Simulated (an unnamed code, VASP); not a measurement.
## One calculation of K, two programs

File INCAR:

```
SYSTEM = K
  PREC = Accurate
  ENCUT = 520
  EDIFF = 1E-7
  ISMEAR = 0
  SIGMA = 0.1
  LREAL = .False.
  LASPH = .True.
  NELM = 60
  ALGO = Fast
  ISIF = 2
  LWAVE = .False.
  LCHARG = .False.
  GGA = PS
  NBANDS = 16
```

KPOINTS

```
regular mesh
0
Gamma
  10 10 6
  0 0 0
```

Contents of POSCAR:

```
K
1.0
    4.4144247520      0.0000000000      0.0000000000
   -0.0015065291      4.4190526552      0.0000000000
   -2.1457294154     -2.1873041691      8.0101231435
K
2
Direct
    0.3705504470      0.6314581974      0.7520546002
    0.6311895000      0.3790404000      0.2493598600
```

Input for the unnamed code:

```yaml
crystal:
  lattice:
    - [4.414424752, 0.0, 0.0]
    - [-0.0015065291, 4.4190526552, 0.0]
    - [-2.1457294154, -2.1873041691, 8.0101231435]
  atoms:
    - { symbol: K, position: [0.370550447, 0.6314581974, 0.7520546002] }
    - { symbol: K, position: [0.6311895, 0.3790404, 0.24935986] }
basis:
  ecutwfc: 420
kpoints:
  mp_grid: { grid: [10, 10, 6] }
hamiltonian:
  xc: pbesol
scf:
  occupations: { method: gaussian, width: 0.1 }
output:
  forces: true
  stress: true
  eigenvalues: true
  populations: true
```

Change from the starting cell: one atom moved.

Alike in both runs: task single point; functional PBEsol; k mesh 10 × 10 × 6; occupations gaussian, width 0.1 eV; no spin polarisation.

```csv
,VASP,unnamed code
version,VASP 6.6.1,unnamed code
potentials or method,"VASP PAW PBE potentials, release 64 (K_sv), cutoff 520 eV","scalar-relativistic, plane waves, PAW"
valence electrons in the cell,18,18
```

```csv
,VASP,unnamed code,unnamed code less VASP
gap on the k mesh at the Fermi level (eV),none,none,-
pressure (GPa),-0.2,-0.2,+0.01
rms of the force components (eV/Å),0.005,0.005,+0.0001
```

VASP's potentials were made for PBE, not for PBEsol. Atom by atom the forces differ by 0.000 eV/Å (rms over components). A gap of «none» marks a metal or a gap that the smearing closes.

Time and hardware:

|  | unnamed code | VASP |
| --- | --- | --- |
| wall time | 66 s | not given |
| run on | 1 thread | 1 core |
| processor | not recorded | AMD EPYC 7R13 |
| launch command | `dft run input.yaml --threads 1 --pin off --max-ram 1331MiB --backend cpu --events-out ev --progress --plain --runs-dir out` | `mpirun -np 1 vasp_std > vasp.out` |

Each time is that of a single run on a host shared with other jobs, which can slow it. A time includes anything else that the run computed. The unnamed code was a development build.
